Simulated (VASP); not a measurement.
# GaP in VASP: a series of runs

The runs below take GaP through single point, with PBE.

Program: VASP 6.6.1. These are calculated values, not measurements. Logs are shortened: lines on timing, memory, paths and dates and some standing lists are left out, and cuts for length are marked.

### Step 1. The cell of the first run

It takes space group I-4m2 (No. 119, tetragonal). The conventional cell has a = 3.816 Å, b = 3.816 Å, c = 5.498 Å, α = 90.00°, β = 90.00°, γ = 90.00°. Ga (site symmetry -4m2) has 4 P at 2.35 Å within 3.1 Å. P (site symmetry -4m2) has 4 Ga at 2.35 Å within 3.1 Å.

### Step 2. Single point, PBE (epitaxial xy strain -1.0%)

Contents of INCAR:

```
  ALGO = Normal
  EDIFF = 1E-6
  ENCUT = 500
  GGA = PE
  GGA_COMPAT = F
  ISIF = 2
  ISMEAR = 0
  LASPH = T
  LCHARG = T
  LELF = T
  LREAL = F
  LVHAR = T
  LWAVE = F
  NBANDS = 16
  NELM = 120
  PREC = Accurate
  SIGMA = 0.01
```

Contents of KPOINTS:

```
k-points
0
Gamma
  4 4 4
```

Contents of POSCAR:

```
GaP
1.0
    0.0000000000      2.6981452958      2.7489810509
    2.6981452958      0.0000000000      2.7489810509
    2.6981452958      2.6981452958      0.0000000000
Ga P
1 1
Direct
    0.0000000000      0.0000000000      0.0000000000
    0.2500000000      0.2500000000      0.2500000000
```

Potentials or basis: VASP PAW PBE potentials, release 64 (Ga_d, P).

Run with:

```bash
$ cat potpaw_PBE.64/Ga_d/POTCAR potpaw_PBE.64/P/POTCAR > POTCAR
$ mpirun -np 1 vasp_std > vasp.out
```

OUTCAR:

```text
EDIFF = 1E-6
   ENCUT = 500
   GGA = PE
   ISIF = 2
   ISMEAR = 0
   LASPH = T
   LREAL = F
   NELM = 120
   PREC = Accurate

 ion  position               nearest neighbor table
   1  0.000  0.000  0.000-   2 2.35   2 2.35   2 2.35   2 2.35
   2  0.250  0.250  0.250-   1 2.35   1 2.35   1 2.35   1 2.35

  LATTYP: Found a body centered tetragonal cell.
 ALAT       =     3.8157536706
 C/A-ratio  =     1.4408587599

  Lattice vectors:

 A1 = (  -2.6981452958,   0.0000000000,   2.7489810509)
 A2 = (   2.6981452958,   0.0000000000,   2.7489810509)
 A3 = (   0.0000000000,   2.6981452958,  -2.7489810509)

Analysis of symmetry for initial positions (statically):
=====================================================================
 Subroutine PRICEL returns:
 Original cell was already a primitive cell.

 Routine SETGRP: Setting up the symmetry group for a
 body centered tetragonal supercell.

 Subroutine GETGRP returns: Found  8 space group operations
 (whereof  8 operations were pure point group operations)
 out of a pool of 16 trial point group operations.

The static configuration has the point symmetry D_2d.

Analysis of symmetry for dynamics (positions and initial velocities):
=====================================================================
 Subroutine PRICEL returns:
 Original cell was already a primitive cell.

 Routine SETGRP: Setting up the symmetry group for a
 body centered tetragonal supercell.

 Subroutine GETGRP returns: Found  8 space group operations
 (whereof  8 operations were pure point group operations)
 out of a pool of 16 trial point group operations.

The dynamic configuration has the point symmetry D_2d.

 Subroutine INISYM returns: Found  8 space group operations
 (whereof  8 operations are pure point group operations),
 and found     1 'primitive' translations

----------------------------------------------------------------------------------------

                                     Primitive cell

  volume of cell :      40.0251

  direct lattice vectors                    reciprocal lattice vectors
     0.000000000  2.698145296  2.748981051    -0.185312481  0.185312481  0.181885575
     2.698145296  0.000000000  2.748981051     0.185312481 -0.185312481  0.181885575
     2.698145296  2.698145296  0.000000000     0.185312481  0.185312481 -0.181885575

  length of vectors
     3.851867710  3.851867710  3.815753671     0.319004379  0.319004379  0.319004379

  position of ions in fractional coordinates (direct lattice)
     0.000000000  0.000000000  0.000000000
     0.250000000  0.250000000  0.250000000

  ion indices of the primitive-cell ions
   primitive index   ion index
                 1           1
                 2           2

----------------------------------------------------------------------------------------

 KPOINTS: k-points

Automatic generation of k-mesh.
 Grid dimensions read from file:
 generate k-points for:    4    4    4

 Generating k-lattice:

  Cartesian coordinates                     Fractional coordinates (reciprocal lattice)
    -0.046328120  0.046328120  0.045471394     0.250000000  0.000000000  0.000000000
     0.046328120 -0.046328120  0.045471394     0.000000000  0.250000000  0.000000000
     0.046328120  0.046328120 -0.045471394     0.000000000  0.000000000  0.250000000

  Length of vectors
     0.079751095  0.079751095  0.079751095

  Shift w.r.t. Gamma in fractional coordinates (k-lattice)
     0.000000000  0.000000000  0.000000000

 Subroutine IBZKPT returns following result:
 ===========================================

 Found     13 irreducible k-points:

 Following reciprocal coordinates:
            Coordinates               Weight
  0.000000  0.000000  0.000000      1.000000
  0.250000  0.000000  0.000000      8.000000
  0.500000  0.000000  0.000000      4.000000
  0.250000  0.250000  0.000000      2.000000
  0.500000  0.250000  0.000000      8.000000
 -0.250000  0.250000  0.000000      4.000000
  0.500000  0.500000  0.000000      1.000000
  0.250000  0.000000  0.250000      4.000000
  0.500000  0.000000  0.250000     16.000000
 -0.250000  0.000000  0.250000      8.000000
 -0.250000  0.500000  0.250000      4.000000
  0.500000  0.000000  0.500000      2.000000
 -0.250000  0.250000  0.500000      2.000000
   k-points           NKPTS =     13   k-points in BZ     NKDIM =     13   number of bands    NBANDS=     16
   number of dos      NEDOS =    301   number of ions     NIONS =      2
   total plane-waves  NPLWV =  21952
   dimension x,y,z NGX =    28 NGY =   28 NGZ =   28
   dimension x,y,z NGXF=    56 NGYF=   56 NGZF=   56
   ions per type =               1   1
   NGX,Y,Z   is equivalent  to a cutoff of  12.08, 12.08, 12.20 a.u.
   NGXF,Y,Z  is equivalent  to a cutoff of  24.17, 24.17, 24.40 a.u.
 SYSTEM =  unknown system
   PREC   = accura    normal or accurate (medium, high low for compatibility)
   ISTART =      0    job   : 0-new  1-cont  2-samecut
   ICHARG =      2    charge: 1-file 2-atom 10-const
   ISPIN  =      1    spin polarized calculation?
   LNONCOLLINEAR =      F non collinear calculations
   LSORBIT =      F    spin-orbit coupling
   LASPH  =      T    aspherical Exc in radial PAW
   ENCUT  =  500.0 eV  36.75 Ry    6.06 a.u.   7.02  7.02  6.96*2*pi/ulx,y,z
   NELM   =    120;   NELMIN=  2; NELMDL= -5     # of ELM steps
   EDIFF  = 0.1E-05   stopping-criterion for ELM
   LREAL  =      F    real-space projection
   EDIFFG = 0.1E-04   stopping-criterion for IOM
   NSW    =      0    number of steps for IOM
   IBRION =     -1    ionic relax: 0-MD 1-quasi-New 2-CG
   NFREE  =      0    steps in history (QN), initial steepest desc. (CG)
   ISIF   =      2    stress and relaxation
   ISYM   =      2    0-nonsym 1-usesym 2-fastsym
   POTIM  = 0.5000    time-step for ionic-motion
   TEBEG  =    0.0;   TEEND  =   0.0 temperature during run
   PSTRESS=    0.0 pullay stress
   NELECT =      18.0000    total number of electrons
   NUPDOWN=      -1.0000    fix difference up-down
   EMIN   =  10.00;   EMAX   =-10.00  energy-range for DOS
   EFERMI =   0.00;   METHOD = LEGACY
   ISMEAR =     0;   SIGMA  =   0.01  broadening in eV -4-tet -1-fermi 0-gaus
   EFERMI_NEDOS =   21; number of points for ismear=-14 and -15
   IALGO  =     38    algorithm
   IMIX   =      4    mixing-type and parameters
     AMIX     =   0.40;   BMIX     =  1.00
     AMIX_MAG =   1.60;   BMIX_MAG =  1.00
  volume/ion in A,a.u.               =      20.01       135.05
  Fermi-wavevector in a.u.,A,eV,Ry     =   1.254262  2.370211 21.404314  1.573173
  Thomas-Fermi vector in A             =   2.388075
   LORBIT       =      0    0 simple, 1 ext, 2 COOP (PROOUT), +10 PAW based schemes
   GGA     = PE    functional components
   LHFCALC =     F    Hartree Fock is set to
   AEXX    =    0.0000 exact exchange contribution
   IVDW    =     0    specifies the selected vdW correction
   LEPSILON=     F    determine dielectric tensor
   LRPA    =     F    only Hartree local field effects (RPA)
 non-spin polarized calculation
 Gauss-broadening in eV      SIGMA  =   0.01
  energy-cutoff  :      500.00
  volume of cell :       40.03
 maximum number of plane-waves:      1030
   NGX = 13   NGY = 13   NGZ = 13

 number of electron      18.0000008 magnetization

 Free energy of the ion-electron system (eV)
  ---------------------------------------------------
  ext. energy  EPLUGINS =         0.00000000
  ---------------------------------------------------
  free energy    TOTEN  =        -8.96400716 eV

  energy without entropy =       -8.96400716  energy(sigma->0) =       -8.96400716

 E-fermi :   4.9051     XC(G=0):  -9.8629

 val. band max:        4.8517474889   @ k =   0.0000   0.0000   0.0000
 cond. band min:       6.3768715844   @ k =   0.5000   0.0000   0.5000
 fundamental gap:      1.5251240956
 Fermi energy:         4.9051478247

 k-point     1 :       0.0000    0.0000    0.0000
  band No.  band energies     occupation
      1      -9.8062      2.00000
      2      -9.8001      2.00000
      3      -9.8001      2.00000
      4      -9.7019      2.00000
      5      -9.6991      2.00000
      6      -7.7701      2.00000
[... 8 lines left out ...]
     15      14.4204      0.00000
     16      14.7656      0.00000

 k-point     2 :       0.2500    0.0000    0.0000
  band No.  band energies     occupation
      1      -9.8471      2.00000
      2      -9.7888      2.00000
      3      -9.7851      2.00000
      4      -9.7013      2.00000
      5      -9.6970      2.00000
      6      -6.9817      2.00000
[... 8 lines left out ...]
     15      13.8296      0.00000
     16      14.7719      0.00000

 k-point     3 :       0.5000    0.0000    0.0000
  band No.  band energies     occupation
      1      -9.8856      2.00000
      2      -9.7786      2.00000
      3      -9.7750      2.00000
      4      -9.6957      2.00000
      5      -9.6897      2.00000
      6      -5.6612      2.00000
[... 8 lines left out ...]
     15      16.4416      0.00000
     16      16.5967      0.00000

 k-point     4 :       0.2500    0.2500    0.0000
  band No.  band energies     occupation
      1      -9.8729      2.00000
      2      -9.7679      2.00000
      3      -9.7679      2.00000
      4      -9.7145      2.00000
      5      -9.6914      2.00000
      6      -6.7389      2.00000
[... 8 lines left out ...]
     15      15.6881      0.00000
     16      17.4829      0.00000
[... 115 lines left out ...]
 k-point    11 :      -0.2500    0.5000    0.2500
  band No.  band energies     occupation
      1      -9.9022      2.00000
      2      -9.7625      2.00000
      3      -9.7406      2.00000
      4      -9.7150      2.00000
      5      -9.6925      2.00000
      6      -4.6543      2.00000
[... 8 lines left out ...]
     15      16.6455      0.00000
     16      18.5014      0.00000

 k-point    12 :       0.5000    0.0000    0.5000
  band No.  band energies     occupation
      1      -9.9219      2.00000
      2      -9.7397      2.00000
      3      -9.7357      2.00000
      4      -9.7346      2.00000
      5      -9.6763      2.00000
      6      -4.7116      2.00000
[... 8 lines left out ...]
     15      17.1685      0.00000
     16      17.8427      0.00000

 k-point    13 :      -0.2500    0.2500    0.5000
  band No.  band energies     occupation
      1      -9.9019      2.00000
      2      -9.7630      2.00000
      3      -9.7411      2.00000
      4      -9.7191      2.00000
      5      -9.6885      2.00000
      6      -4.6216      2.00000
[... 8 lines left out ...]
     15      16.9589      0.00000
     16      18.8364      0.00000

------------------------ aborting loop because EDIFF is reached ----------------------------------------

  FORCE on cell =-STRESS in cart. coord.  units (eV):
  Direction    XX          YY          ZZ          XY          YZ          ZX
  --------------------------------------------------------------------------------------
  -------------------------------------------------------------------------------------
  Total        1.0855762      1.0855762      0.7274576      0.0000000      0.0000000      0.0000000
  in kB       43.4548733     43.4548733     29.1196303      0.0000000      0.0000000      0.0000000
  external PRESSURE =      38.6764590 kB  Pullay stress =       0.0000000 kB

 VOLUME and BASIS-vectors are now :
 -----------------------------------------------------------------------------
  energy-cutoff  :      500.00
  volume of cell :       40.03
      direct lattice vectors                 reciprocal lattice vectors
     0.000000000  2.698145296  2.748981051    -0.185312481  0.185312481  0.181885575
     2.698145296  0.000000000  2.748981051     0.185312481 -0.185312481  0.181885575
     2.698145296  2.698145296  0.000000000     0.185312481  0.185312481 -0.181885575

 POSITION                                       TOTAL-FORCE (eV/Angst)
 -----------------------------------------------------------------------------------
      0.00000      0.00000      0.00000         0.000000     -0.000000      0.000000
      1.34907      1.34907      1.37449        -0.000000      0.000000      0.000000
 -----------------------------------------------------------------------------------
    total drift:                                0.000001      0.000001      0.000000

  FREE ENERGIE OF THE ION-ELECTRON SYSTEM (eV)
  ---------------------------------------------------
  free  energy   TOTEN  =        -8.9640071620 eV

  energy  without entropy=       -8.9640071620  energy(sigma->0) =       -8.96400716
```

Wall time 4.7 s (1 thread of Intel Xeon 6975P-C (Granite Rapids), shared host); peak memory 0.15 GiB.

Results:

| Property | Result |
| --- | --- |
| Free energy | -8.9640 eV |
| Pressure | 3.9 GPa |
| Band gap on the k mesh | 1.53 eV, indirect (least direct gap 1.87 eV) |

Levels at points of the mesh, in eV from the valence-band top:
| k point | band 7 | band 8 | band 9 | band 10 | band 11 | band 12 |
| --- | --- | --- | --- | --- | --- | --- |
| (0.00, 0.00, 0.00) | -0.11 | 0.00 | 0.00 | 1.87 | 3.81 | 3.81 |
| (0.50, 0.00, 0.00) | -6.75 | -1.26 | -1.10 | 1.64 | 4.59 | 4.73 |
| (0.50, 0.50, 0.00) | -6.95 | -2.68 | -2.68 | 1.66 | 1.87 | 10.63 |
| (0.50, 0.00, 0.50) | -6.83 | -2.82 | -2.81 | 1.53 | 1.69 | 10.59 |

Caveat: the k points lie up to 0.50 Å⁻¹ apart; the cell differs from its parent crystal (epitaxial xy strain -1.0%).

### Step 3. Single point, PBE (uniaxial x strain -1.0%)

Contents of INCAR:

```
PREC = Accurate
ENCUT = 500
EDIFF = 1E-6
ISMEAR = 0
SIGMA = 0.01
LREAL = F
LASPH = T
NELM = 120
ALGO = Normal
ISIF = 2
LWAVE = F
LCHARG = F
GGA = PE
NBANDS = 16
GGA_COMPAT = F
```

Contents of KPOINTS:

```
Automatic mesh
0
Gamma
  4 4 4
```

Contents of POSCAR:

```
GaP
1.0
    0.0000000000      2.7253992887      2.7253992887
    2.6981452958      0.0000000000      2.7253992887
    2.6981452958      2.7253992887      0.0000000000
Ga P
1 1
Direct
    0.0000000000      0.0000000000      0.0000000000
    0.2500000000      0.2500000000      0.2500000000
```

Potentials or basis: VASP PAW PBE potentials, release 64 (Ga_d, P).

Run with:

```bash
$ cat potpaw_PBE.64/Ga_d/POTCAR potpaw_PBE.64/P/POTCAR > POTCAR
$ mpirun -np 1 vasp_std > vasp.out
```

Run time: 4.4 s. Hardware: 1 thread of Intel Xeon 6975P-C (Granite Rapids), shared host; peak memory 0.14 GiB.

The run converged. Its results:

| Property | Result |
| --- | --- |
| Free energy | -8.9670 eV |
| Pressure | 3.7 GPa |
| Band gap on the k mesh | 1.52 eV, indirect (least direct gap 1.86 eV) |

Stress tensor (GPa, compression positive):
```
4.22 0.00 0.00
0.00 3.49 0.00
0.00 0.00 3.49
```

Levels at points of the mesh, in eV from the valence-band top:
```tsv
k point	band 6	band 7	band 8	band 9	band 10	band 11	band 12	band 13
(0.00, 0.00, 0.00)	-12.61	-0.06	-0.06	0.00	1.86	3.80	3.83	3.83
(0.50, 0.00, 0.00)	-10.51	-6.75	-1.22	-1.13	1.64	4.61	4.69	8.25
(0.50, 0.50, 0.00)	-9.60	-6.88	-2.75	-2.74	1.59	1.79	10.61	10.61
(0.00, 0.50, 0.50)	-9.56	-6.82	-2.81	-2.81	1.52	1.69	10.61	10.61
```

Caveat: the k points lie up to 0.50 Å⁻¹ apart; the cell differs from its parent crystal (uniaxial x strain -1.0%). A k mesh can miss the band edges.

### Step 4. Single point, PBE (shear xy strain -2.5%)

Contents of INCAR:

```
SYSTEM = GaP
  PREC = Accurate
  ENCUT = 500
  EDIFF = 1E-6
  ISMEAR = 0
  SIGMA = 0.01
  LREAL = .FALSE.
  LASPH = .TRUE.
  NELM = 120
  ALGO = Normal
  ISIF = 2
  LWAVE = .FALSE.
  LCHARG = .FALSE.
  GGA = PE
  NBANDS = 16
  GGA_COMPAT = .FALSE.
```

Contents of KPOINTS:

```
Automatic mesh
0
G
  4 4 4
  0 0 0
```

Contents of POSCAR:

```
GaP
1.0
   -0.0340674911      2.7253992887      2.7253992887
    2.7253992887     -0.0340674911      2.7253992887
    2.6913317976      2.6913317976      0.0000000000
Ga P
1 1
Direct
   -0.0016585569     -0.0016585569      0.0016585569
    0.2516585569      0.2516585569      0.2483414431
```

Run with:

```bash
$ cat potpaw_PBE.64/Ga_d/POTCAR potpaw_PBE.64/P/POTCAR > POTCAR
$ mpirun -np 1 vasp_std > vasp.out
```

Wall time 5.3 s (1 thread of Intel Xeon 6975P-C (Granite Rapids), shared host); peak memory 0.15 GiB.

It converged, with:

```yaml
Free_energy: -8.9706 eV
Pressure: 2.9 GPa
Largest_force: 0.004 eV/Å
Band_gap_on_the_k_mesh: 1.40 eV, indirect (least direct gap 1.69 eV)
```

Forces on the atoms (eV/Å):
```
Ga   0.000  0.000 -0.004
P    0.000  0.000  0.004
```

Stress tensor (GPa, compression positive):
```
2.87 1.70 0.00
1.70 2.87 0.00
0.00 0.00 2.83
```

Levels at points of the mesh, in eV from the valence-band top:
```csv
k point,band 6,band 7,band 8,band 9,band 10,band 11,band 12,band 13
"(0.00, 0.00, 0.00)",-12.60,-0.19,-0.10,0.00,1.69,3.62,3.79,3.91
"(0.50, 0.00, 0.00)",-10.58,-6.77,-1.20,-1.12,1.68,4.62,4.70,8.23
"(0.50, 0.50, 0.00)",-9.62,-6.88,-2.94,-2.64,1.40,1.84,10.43,10.54
"(0.00, 0.00, 0.50)",-10.47,-6.73,-1.32,-1.25,1.43,4.49,4.58,8.11
"(0.50, 0.00, 0.50)",-9.62,-6.87,-2.79,-2.79,1.53,1.70,10.39,10.45
```

Caveat: the k points lie up to 0.50 Å⁻¹ apart; the cell differs from its parent crystal (shear xy strain -2.5%). A k mesh can miss the band edges.

### Step 5. Overview

| cell | gap on the mesh (eV) | pressure (GPa) |
| --- | --- | --- |
| a = 3.852, b = 3.852, c = 3.816 Å, angles 60.3, 60.3, 59.4°, 2 atoms | 1.53 | 3.9 |
| a = 3.854, b = 3.835, c = 3.835 Å, angles 60.3, 59.8, 59.8°, 2 atoms | 1.52 | 3.7 |
| a = 3.854, b = 3.854, c = 3.806 Å, angles 60.4, 60.4, 60.8°, 2 atoms | 1.40 | 2.9 |

Alike in all rows: task single point; level PBE; potentials or basis VASP PAW PBE potentials, release 64 (Ga_d, P); no spin polarisation; k mesh 4 × 4 × 4; cutoff (eV) 500; smearing gaussian 0.01 eV.

Caveats: all runs use coarse meshes.

Absolute energies hang on the potentials; compare differences alone.
